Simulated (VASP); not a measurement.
# Ni (Fm-3m) in VASP: a series of runs

Runs on Ni. Level: LDA. Tasks: single point, relaxation of cell and atoms.

Everything below comes from runs of VASP 6.6.1. Logs are shortened: lines on timing, memory, paths and dates and some standing lists are left out, and cuts for length are marked.

## 1. The cell of the first run

The structure is cubic, space group Fm-3m (No. 225). The conventional cell has a = 3.422 Å, b = 3.422 Å, c = 3.422 Å, α = 90.00°, β = 90.00°, γ = 90.00°. Within 3.2 Å of Ni (site symmetry m-3m) lie 12 Ni at 2.42 Å.

## 2. Single point, LDA, collinear spin, ferromagnetic start

File INCAR:

```
SYSTEM = Ni
PREC = Accurate
ENCUT = 520
EDIFF = 1E-7
ISMEAR = 0
SIGMA = 0.05
LREAL = .False.
LASPH = .True.
NELM = 150
ALGO = Normal
ISIF = 2
LWAVE = .False.
LCHARG = .False.
ISPIN = 2
MAGMOM = 0.7
LORBIT = 11
LMAXMIX = 4
NBANDS = 15
```

File KPOINTS:

```
Automatic mesh
0
Gamma
  16 16 16
  0 0 0
```

File POSCAR:

```
Ni
1.0
    0.0000000000      1.7111758009      1.7111758009
    1.7111758009      0.0000000000      1.7111758009
    1.7111758009      1.7111758009      0.0000000000
Ni
1
Direct
    0.0000000000      0.0000000000      0.0000000000
```

Potentials or basis: VASP PAW LDA potentials, release 64 (Ni).

Started as:

```sh
> cat potpaw_LDA.64/Ni/POTCAR > POTCAR
> mpirun -np 1 vasp_std > vasp.out
```

OUTCAR:

```text
SYSTEM = Ni
   PREC = Accurate
   ENCUT = 520
   EDIFF = 1E-7
   ISMEAR = 0
   LREAL = .False.
   LASPH = .True.
   NELM = 150
   ISIF = 2
   ISPIN = 2
   LORBIT = 11

 ion  position               nearest neighbor table
   1  0.000  0.000  0.000-

  LATTYP: Found a face centered cubic cell.
 ALAT       =     3.4223516018

  Lattice vectors:

 A1 = (   0.0000000000,   1.7111758009,   1.7111758009)
 A2 = (   1.7111758009,   0.0000000000,   1.7111758009)
 A3 = (   1.7111758009,   1.7111758009,   0.0000000000)

Analysis of symmetry for initial positions (statically):
=====================================================================
 Subroutine PRICEL returns:
 Original cell was already a primitive cell.

 Routine SETGRP: Setting up the symmetry group for a
 face centered cubic supercell.

 Subroutine GETGRP returns: Found 48 space group operations
 (whereof 48 operations were pure point group operations)
 out of a pool of 48 trial point group operations.

The static configuration has the point symmetry O_h .

Analysis of symmetry for dynamics (positions and initial velocities):
=====================================================================
 Subroutine PRICEL returns:
 Original cell was already a primitive cell.

 Routine SETGRP: Setting up the symmetry group for a
 face centered cubic supercell.

 Subroutine GETGRP returns: Found 48 space group operations
 (whereof 48 operations were pure point group operations)
 out of a pool of 48 trial point group operations.

The dynamic configuration has the point symmetry O_h .

Analysis of structural, dynamic, and magnetic symmetry:
=====================================================================
 Subroutine PRICEL returns:
 Original cell was already a primitive cell.

 Routine SETGRP: Setting up the symmetry group for a
 face centered cubic supercell.

 Subroutine GETGRP returns: Found 48 space group operations
 (whereof 48 operations were pure point group operations)
 out of a pool of 48 trial point group operations.

The overall configuration has the point symmetry O_h .

 Subroutine INISYM returns: Found 48 space group operations
 (whereof 48 operations are pure point group operations),
 and found     1 'primitive' translations

----------------------------------------------------------------------------------------

                                     Primitive cell

  volume of cell :      10.0211

  direct lattice vectors                    reciprocal lattice vectors
     0.000000000  1.711175801  1.711175801    -0.292196745  0.292196745  0.292196745
     1.711175801  0.000000000  1.711175801     0.292196745 -0.292196745  0.292196745
     1.711175801  1.711175801  0.000000000     0.292196745  0.292196745 -0.292196745

  length of vectors
     2.419968025  2.419968025  2.419968025     0.506099609  0.506099609  0.506099609

  position of ions in fractional coordinates (direct lattice)
     0.000000000  0.000000000  0.000000000

  ion indices of the primitive-cell ions
   primitive index   ion index
                 1           1

----------------------------------------------------------------------------------------

 KPOINTS: Automatic mesh

Automatic generation of k-mesh.
 Grid dimensions read from file:
 generate k-points for:   16   16   16

 Generating k-lattice:

  Cartesian coordinates                     Fractional coordinates (reciprocal lattice)
    -0.018262297  0.018262297  0.018262297     0.062500000  0.000000000  0.000000000
     0.018262297 -0.018262297  0.018262297     0.000000000  0.062500000  0.000000000
     0.018262297  0.018262297 -0.018262297     0.000000000  0.000000000  0.062500000

  Length of vectors
     0.031631226  0.031631226  0.031631226

  Shift w.r.t. Gamma in fractional coordinates (k-lattice)
     0.000000000  0.000000000  0.000000000

 Subroutine IBZKPT returns following result:
 ===========================================

 Found    145 irreducible k-points:

 Following reciprocal coordinates:
            Coordinates               Weight
  0.000000  0.000000  0.000000      1.000000
  0.062500  0.000000  0.000000      8.000000
  0.125000  0.000000  0.000000      8.000000
  0.187500  0.000000  0.000000      8.000000
  0.250000  0.000000  0.000000      8.000000
  0.312500  0.000000  0.000000      8.000000
[... 16 lines left out ...]
 -0.125000  0.062500  0.000000     24.000000
 -0.062500  0.062500  0.000000     12.000000
 [... further k-points ...]
   k-points           NKPTS =    145   k-points in BZ     NKDIM =    145   number of bands    NBANDS=     15
   number of dos      NEDOS =    301   number of ions     NIONS =      1
   total plane-waves  NPLWV =   5832
   dimension x,y,z NGX =    18 NGY =   18 NGZ =   18
   dimension x,y,z NGXF=    36 NGYF=   36 NGZF=   36
   ions per type =               1
   NGX,Y,Z   is equivalent  to a cutoff of  12.37, 12.37, 12.37 a.u.
   NGXF,Y,Z  is equivalent  to a cutoff of  24.73, 24.73, 24.73 a.u.
 SYSTEM =  Ni
   PREC   = accura    normal or accurate (medium, high low for compatibility)
   ISTART =      0    job   : 0-new  1-cont  2-samecut
   ICHARG =      2    charge: 1-file 2-atom 10-const
   ISPIN  =      2    spin polarized calculation?
   LNONCOLLINEAR =      F non collinear calculations
   LSORBIT =      F    spin-orbit coupling
   LASPH  =      T    aspherical Exc in radial PAW
   ENCUT  =  520.0 eV  38.22 Ry    6.18 a.u.   4.50  4.50  4.50*2*pi/ulx,y,z
   NELM   =    150;   NELMIN=  2; NELMDL= -5     # of ELM steps
   EDIFF  = 0.1E-06   stopping-criterion for ELM
   LREAL  =      F    real-space projection
   EDIFFG = 0.1E-05   stopping-criterion for IOM
   NSW    =      0    number of steps for IOM
   IBRION =     -1    ionic relax: 0-MD 1-quasi-New 2-CG
   NFREE  =      0    steps in history (QN), initial steepest desc. (CG)
   ISIF   =      2    stress and relaxation
   ISYM   =      2    0-nonsym 1-usesym 2-fastsym
   POTIM  = 0.5000    time-step for ionic-motion
   TEBEG  =    0.0;   TEEND  =   0.0 temperature during run
   PSTRESS=    0.0 pullay stress
   NELECT =      10.0000    total number of electrons
   NUPDOWN=      -1.0000    fix difference up-down
   EMIN   =  10.00;   EMAX   =-10.00  energy-range for DOS
   EFERMI =   0.00;   METHOD = LEGACY
   ISMEAR =     0;   SIGMA  =   0.05  broadening in eV -4-tet -1-fermi 0-gaus
   EFERMI_NEDOS =   21; number of points for ismear=-14 and -15
   IALGO  =     38    algorithm
   IMIX   =      4    mixing-type and parameters
     AMIX     =   0.40;   BMIX     =  1.00
     AMIX_MAG =   1.60;   BMIX_MAG =  1.00
  volume/ion in A,a.u.               =      10.02        67.63
  Fermi-wavevector in a.u.,A,eV,Ry     =   1.635951  3.091498 36.413743  2.676335
  Thomas-Fermi vector in A             =   2.727338
   LORBIT       =     11    0 simple, 1 ext, 2 COOP (PROOUT), +10 PAW based schemes
   GGA     = CA    functional components
   LHFCALC =     F    Hartree Fock is set to
   AEXX    =    0.0000 exact exchange contribution
   IVDW    =     0    specifies the selected vdW correction
   LEPSILON=     F    determine dielectric tensor
   LRPA    =     F    only Hartree local field effects (RPA)
 spin polarized calculation
 Gauss-broadening in eV      SIGMA  =   0.05
  energy-cutoff  :      520.00
  volume of cell :       10.02
 maximum number of plane-waves:       290
 NGX is ok and might be reduce to    18

 number of electron      10.0000000 magnetization       0.7000000

 number of electron       9.9999991 magnetization       0.5691332

 Free energy of the ion-electron system (eV)
  ---------------------------------------------------
  ext. energy  EPLUGINS =         0.00000000
  ---------------------------------------------------
  free energy    TOTEN  =        -6.58279604 eV

  energy without entropy =       -6.58090012  energy(sigma->0) =       -6.58184808

 E-fermi :  10.2573     XC(G=0): -14.1066

 val. band max:       10.2556437426   @ k =   0.5000   0.4375   0.0000
 cond. band min:      10.2589288354   @ k =  -0.4375   0.5000   0.0625
 fundamental gap:      0.0032850927
 Fermi energy:        10.2573353056

 spin component 1

 k-point     1 :       0.0000    0.0000    0.0000
  band No.  band energies     occupation
      1       0.6825      1.00000
      2       7.6948      1.00000
      3       7.6948      1.00000
      4       7.6948      1.00000
      5       8.9931      1.00000
      6       8.9931      1.00000
      7      34.7169      0.00000
      8      39.1323      0.00000
      9      39.1323      0.00000
     10      39.1323      0.00000
     11      42.4051      0.00000
     12      42.4051      0.00000
     13      42.4051      0.00000
     14      45.3607      0.00000
     15      52.3284      0.00000

 k-point     2 :       0.0625    0.0000    0.0000
  band No.  band energies     occupation
      1       0.8451      1.00000
      2       7.6488      1.00000
      3       7.7336      1.00000
      4       7.7336      1.00000
      5       8.9762      1.00000
      6       8.9762      1.00000
      7      34.2878      0.00000
      8      37.2630      0.00000
      9      38.8064      0.00000
     10      38.8064      0.00000
     11      42.8974      0.00000
     12      42.8974      0.00000
     13      43.3722      0.00000
     14      46.7411      0.00000
     15      50.8200      0.00000
[... 365 lines left out ...]
      3       7.9050      1.00000
      4       7.9075      1.00000
      5       8.8115      1.00000
      6       9.0534      1.00000
      7      31.1113      0.00000
      8      33.9471      0.00000
      9      37.6979      0.00000
     10      39.8969      0.00000
     11      41.7894      0.00000
     12      43.0644      0.00000
     13      46.2530      0.00000
     14      47.0151      0.00000
     15      49.9597      0.00000

 k-point    24 :      -0.0625    0.0625    0.0000
  band No.  band energies     occupation
      1       1.1127      1.00000
      2       7.5653      1.00000
      3       7.7895      1.00000
      4       7.8100      1.00000
      5       8.8957      1.00000
      6       9.0100      1.00000
      7      33.5347      0.00000
      8      35.4756      0.00000
      9      37.7737      0.00000
     10      39.7412      0.00000
     11      42.5149      0.00000
     12      42.5659      0.00000
     13      45.5478      0.00000
     14      48.2652      0.00000
     15      48.4621      0.00000

 [... further k-points ...]

 spin component 2

 k-point     1 :       0.0000    0.0000    0.0000
  band No.  band energies     occupation
      1       0.7274      1.00000
      2       8.2781      1.00000
      3       8.2781      1.00000
      4       8.2781      1.00000
      5       9.5276      1.00000
      6       9.5276      1.00000
      7      34.7082      0.00000
      8      39.1777      0.00000
      9      39.1777      0.00000
     10      39.1777      0.00000
     11      42.5701      0.00000
     12      42.5701      0.00000
     13      42.5701      0.00000
     14      45.3445      0.00000
     15      52.5126      0.00000

 k-point     2 :       0.0625    0.0000    0.0000
  band No.  band energies     occupation
      1       0.8902      1.00000
      2       8.2283      1.00000
      3       8.3181      1.00000
      4       8.3181      1.00000
      5       9.5097      1.00000
      6       9.5097      1.00000
      7      34.3115      0.00000
      8      37.3180      0.00000
      9      38.8741      0.00000
     10      38.8741      0.00000
     11      43.0368      0.00000
     12      43.0368      0.00000
     13      43.4622      0.00000
     14      46.7619      0.00000
     15      50.9933      0.00000
[... 365 lines left out ...]
      3       8.4876      1.00000
      4       8.4944      1.00000
      5       9.3385      1.00000
      6       9.5944      1.00000
      7      31.2374      0.00000
      8      34.0272      0.00000
      9      37.7423      0.00000
     10      39.9732      0.00000
     11      41.8449      0.00000
     12      43.1872      0.00000
     13      46.4338      0.00000
     14      47.0638      0.00000
     15      50.1883      0.00000

 k-point    24 :      -0.0625    0.0625    0.0000
  band No.  band energies     occupation
      1       1.1584      1.00000
      2       8.1389      1.00000
      3       8.3764      1.00000
      4       8.3945      1.00000
      5       9.4255      1.00000
      6       9.5454      1.00000
      7      33.6007      0.00000
      8      35.5559      0.00000
      9      37.8278      0.00000
     10      39.7895      0.00000
     11      42.5925      0.00000
     12      42.7262      0.00000
     13      45.6256      0.00000
     14      48.4361      0.00000
     15      48.5121      0.00000

 [... further k-points ...]

------------------------ aborting loop because EDIFF is reached ----------------------------------------

  FORCE on cell =-STRESS in cart. coord.  units (eV):
  Direction    XX          YY          ZZ          XY          YZ          ZX
  --------------------------------------------------------------------------------------
  -------------------------------------------------------------------------------------
  Total       -0.0082484     -0.0082484     -0.0082484     -0.0000000      0.0000000      0.0000000
  in kB       -1.3187597     -1.3187597     -1.3187597     -0.0000000      0.0000000      0.0000000
  external PRESSURE =      -1.3187597 kB  Pullay stress =       0.0000000 kB

 VOLUME and BASIS-vectors are now :
 -----------------------------------------------------------------------------
  energy-cutoff  :      520.00
  volume of cell :       10.02
      direct lattice vectors                 reciprocal lattice vectors
     0.000000000  1.711175801  1.711175801    -0.292196745  0.292196745  0.292196745
     1.711175801  0.000000000  1.711175801     0.292196745 -0.292196745  0.292196745
     1.711175801  1.711175801  0.000000000     0.292196745  0.292196745 -0.292196745

 POSITION                                       TOTAL-FORCE (eV/Angst)
 -----------------------------------------------------------------------------------
      0.00000      0.00000      0.00000         0.000000      0.000000      0.000000
 -----------------------------------------------------------------------------------
    total drift:                                0.000000     -0.000000      0.000000

  FREE ENERGIE OF THE ION-ELECTRON SYSTEM (eV)
  ---------------------------------------------------
  free  energy   TOTEN  =        -6.5827960385 eV

  energy  without entropy=       -6.5809001170  energy(sigma->0) =       -6.58184808

 total charge

# of ion       s       p       d       tot
------------------------------------------
    1        0.535   0.573   8.369   9.478

 magnetization (x)

# of ion       s       p       d       tot
------------------------------------------
    1       -0.005  -0.018   0.592   0.569
```

It took 34 s on 1 thread of Intel Xeon Platinum 8259CL at 2.50GHz (Skylake/Cascade Lake), shared host; peak memory 0.14 GiB.

What came out:

```yaml
Free_energy: -6.5828 eV
Pressure: -0.1 GPa
Net_moment: 0.57 μB per cell
Site_moments: Ni +0.57 μB
Valence_electrons_inside_the_program's_atomic_spheres: Ni 9.48
```

## 3. Relaxation of cell and atoms, LDA, collinear spin, ferromagnetic start

This run uses another cell than the first one, of 10.94 Å³/atom.

File INCAR:

```
PREC = Accurate ; ENCUT = 600
EDIFF = 1E-6 ; ISMEAR = 0
SIGMA = 0.05 ; LREAL = F
LASPH = T ; NELM = 150
ALGO = Fast ; ISIF = 3
LWAVE = F ; LCHARG = F
ISPIN = 2 ; MAGMOM = 0.7
LORBIT = 11 ; LMAXMIX = 4
IBRION = 2 ; NSW = 80
EDIFFG = -0.01
```

File KPOINTS:

```
Automatic mesh
0
Gamma
  16 16 16
```

File POSCAR:

```
Ni
1.0
    0.0000000000      1.7619350000      1.7619350000
    1.7619350000      0.0000000000      1.7619350000
    1.7619350000      1.7619350000      0.0000000000
Ni
1
Direct
    0.0000000000      0.0000000000      0.0000000000
```

Potentials or basis: VASP PAW LDA potentials, release 64 (Ni).

Started as:

```sh
> cat potpaw_LDA.64/Ni/POTCAR > POTCAR
> mpirun -np 1 vasp_std > vasp.out
```

Wall time 1.9 min (1 thread of Intel Xeon Platinum 8259CL at 2.50GHz (Skylake/Cascade Lake), shared host); peak memory 0.15 GiB.

It converged, with:

| Item | Value |
| --- | --- |
| Free energy | -6.5833 eV |
| Relaxed volume | 10.01 Å³/atom |
| Relaxed cell | a = 2.419 Å, b = 2.419 Å, c = 2.419 Å, α = 60.00°, β = 60.00°, γ = 60.00° |
| Space group after relaxing (to 0.1 Å) | Fm-3m (No. 225) |
| Energy gained by relaxing | 57.3 meV/atom |
| Ionic steps | 7 |
| Pressure after relaxing | 0.2 GPa |
| Net moment | 0.57 μB per cell |
| Site moments | Ni +0.57 μB |
| Valence electrons inside the program's atomic spheres | Ni 9.48 |

Step by step:
| step | energy change (eV) | largest force (eV/Å) | pressure (GPa) | volume (Å³) |
| --- | --- | --- | --- | --- |
| 1 | 0.0000 | 0.0000 | -18.24 | 10.94 |
| 2 | 0.0256 | 0.0000 | 32.11 | 9.08 |
| 3 | -0.0573 | 0.0000 | -0.44 | 10.03 |
| 4 | -0.0573 | 0.0000 | 0.48 | 10.01 |
| 5 | -0.0572 | 0.0000 | -0.81 | 10.05 |
| 6 | -0.0573 | 0.0000 | -0.38 | 10.02 |
| 7 | -0.0573 | 0.0000 | 0.15 | 10.01 |

Final structure:
```
Ni
1.0
     0.00000    1.71068    1.71068
     1.71068    0.00000    1.71068
     1.71068    1.71068    0.00000
Ni
1
Direct
  0.00000 0.00000 0.00000
```

Levels at points of the mesh, in eV from the Fermi level:
Spin up:
| k point | band 3 | band 4 | band 5 | band 6 | band 7 | band 8 |
| --- | --- | --- | --- | --- | --- | --- |
| (0.00, 0.00, 0.00) | -2.56 | -2.56 | -1.26 | -1.26 | 24.47 | 28.89 |
| (0.50, 0.00, 0.00) | -2.58 | -0.48 | -0.48 | -0.42 | 6.34 | 22.95 |
| (0.50, 0.50, 0.00) | -0.45 | -0.30 | -0.30 | 2.50 | 10.05 | 15.55 |
Spin down:
```csv
k point,band 3,band 4,band 5,band 6,band 7,band 8
"(0.00, 0.00, 0.00)",-1.98,-1.98,-0.73,-0.73,24.46,28.93
"(0.50, 0.00, 0.00)",-2.05,-0.38,0.14,0.14,6.71,22.93
"(0.50, 0.50, 0.00)",0.11,0.37,0.37,2.55,10.32,15.63
```
